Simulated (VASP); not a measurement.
GdO, 4 atoms in the cell. Symmetry: F-43m, No. 216, cubic system. The conventional cell has a = 5.387 Å, b = 5.387 Å, c = 5.387 Å, α = 90.00°, β = 90.00°, γ = 90.00°. Gd (site symmetry -43m) has 4 O at 2.33 Å within 3.1 Å. Within 3.1 Å of O (site symmetry -43m) lie 4 Gd at 2.33 Å. 

- Program: VASP 6.6.1
- Task: single point
- Functional: PBE
- Potentials or basis: VASP PAW PBE potentials, release 64 (Gd, O)
- Cutoff: 600 eV
- k mesh: 12 × 12 × 6
- Occupations: gaussian, width 0.05 eV
- Spin: collinear spin, antiferromagnetic start
- Starting moments: [7.0, -7.0, 0.0, 0.0] μB
- Dipole correction: no
- Further INCAR settings: ALGO = Normal; EDIFF = 1e-06; NBANDS = 36

Potentials or basis: VASP PAW PBE potentials, release 64 (Gd, O).

Launch:

```bash
$ cat potpaw_PBE.64/Gd/POTCAR potpaw_PBE.64/O/POTCAR > POTCAR
$ mpirun -np 1 vasp_std > vasp.out
```

Hardware: 1 thread of Oxide Virtual Turin-like Processor, with other jobs on the host.

Question: How long does it take, and how much memory?

Answer: It took 37 min on 1 thread of Oxide Virtual Turin-like Processor (shared host), peak memory 0.62 GiB. Counts: scf iterations 38, k points 98.
